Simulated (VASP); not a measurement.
Set up this calculation in VASP 6.6.1, as the native input.

```
Task                   : single point
Functional             : PBE
Potentials or basis    : VASP PAW PBE potentials, release 64 (Ga_d, O)
Cutoff                 : 600 eV
k mesh                 : 1 × 1 × 1, shifted
Occupations            : fermi-dirac, width 0.01 eV
Spin                   : no spin polarisation
Dipole correction      : no
Further INCAR settings : ALGO = Normal; EDIFF = 1e-06; NBANDS = 153
```

The structure of Ga2O3 lies in POSCAR:

```
Ga2O3
1.0
    0.0000000000      9.2496621800      0.0000000000
   -1.3977182400      0.0000000000      5.7085775500
    6.2279771500     -1.5416103600      0.0067278600
Ga O
12 18
Direct
    0.1138291581      0.6857433733      0.6830688055
    0.2195041753      0.3142566267      0.3169311945
    0.3034886814      0.2051950762      0.8200895900
    0.0298446520      0.7948049238      0.1799104100
    0.4471624914      0.6857433733      0.6830688055
    0.5528375086      0.3142566267      0.3169311945
    0.6368220147      0.2051950762      0.8200895900
    0.3631779853      0.7948049238      0.1799104100
    0.7804958247      0.6857433733      0.6830688055
    0.8861708419      0.3142566267      0.3169311945
    0.9701553480      0.2051950762      0.8200895900
    0.6965113186      0.7948049238      0.1799104100
    0.1678719778      0.7433710484      0.0080836164
    0.1654613555      0.2566289516      0.9919163836
    0.2754907459      0.4357690604      0.6527316124
    0.0578425874      0.5642309396      0.3472683876
    0.0545240017      0.1093478874      0.3271023827
    0.2788093317      0.8906521126      0.6728976173
    0.5012053112      0.7433710484      0.0080836164
    0.4987946888      0.2566289516      0.9919163836
    0.6088240792      0.4357690604      0.6527316124
    0.3911759208      0.5642309396      0.3472683876
    0.3878573350      0.1093478874      0.3271023827
    0.6121426650      0.8906521126      0.6728976173
    0.8345386445      0.7433710484      0.0080836164
    0.8321280222      0.2566289516      0.9919163836
    0.9421574126      0.4357690604      0.6527316124
    0.7245092541      0.5642309396      0.3472683876
    0.7211906683      0.1093478874      0.3271023827
    0.9454759983      0.8906521126      0.6728976173
```

One way to write it, as run:

INCAR

```
PREC = Accurate
ENCUT = 600
EDIFF = 1E-6
ISMEAR = -1
SIGMA = 0.01
LREAL = F
LASPH = T
NELM = 120
ALGO = Normal
ISIF = 2
LWAVE = F
LCHARG = T
GGA = PE
LELF = T
LVHAR = T
NBANDS = 153
GGA_COMPAT = F
```

KPOINTS

```
Automatic mesh
0
Gamma
  1 1 1
  0.25 0.25 0.25
```

Potentials or basis: VASP PAW PBE potentials, release 64 (Ga_d, O).

The run is started by

```bash
$ cat potpaw_PBE.64/Ga_d/POTCAR potpaw_PBE.64/O/POTCAR > POTCAR
$ mpirun -np 1 vasp_std > vasp.out
```

It gave:

```json
{
  "Pressure": "0.5 GPa",
  "Largest force": "0.029 eV/Å"
}
```

Caveat: the k points lie up to 1.10 Å⁻¹ apart, too coarse for converged energies, forces and pressures.

It took 5.3 min on 1 thread of Intel(R) Xeon(R) Processor (Emerald Rapids), with other jobs on the host, peak memory 0.49 GiB.
